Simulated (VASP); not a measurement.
**ZnS: single point with r2SCAN**

The system is ZnS.

```xyz
2
Lattice="0.0000 2.7051 2.7051 2.7051 0.0000 2.7051 2.7051 2.7051 0.0000" Properties=species:S:1:pos:R:3 pbc="T T T"
Zn    1.3526    1.3526    1.3526
S     0.0000    0.0000    0.0000
```

```json
{"Program": "VASP 6.6.1", "Task": "single point", "Functional": "r2SCAN", "Potentials or basis": "VASP PAW PBE potentials, release 64 (Zn, S)", "Cutoff": "550 eV", "k mesh": "6 × 6 × 6", "Occupations": "gaussian, width 0.1 eV", "Spin": "no spin polarisation"}
```

```json
{
 "Pressure": "-0.9 GPa",
 "Band gap on the k mesh": "2.66 eV"
}
```

Levels at points of the mesh, in eV from the valence-band top:
| k point | band 6 | band 7 | band 8 | band 9 | band 10 | band 11 | band 12 | band 13 |
| --- | --- | --- | --- | --- | --- | --- | --- | --- |
| (0.00, 0.00, 0.00) | -5.95 | 0.00 | 0.00 | 0.00 | 2.66 | 6.90 | 6.90 | 6.90 |
| (0.50, 0.00, 0.00) | -5.75 | -5.37 | -0.88 | -0.88 | 3.81 | 7.40 | 7.40 | 9.40 |
| (0.50, 0.50, 0.00) | -5.73 | -4.60 | -2.27 | -2.27 | 3.73 | 4.48 | 11.73 | 12.80 |

Wall time 65 s on 1 thread of Intel Xeon 8481C (shared host), peak memory 0.17 GiB.

Caveat: the PAW data sets were made with another functional, which shifts forces and pressure a little.
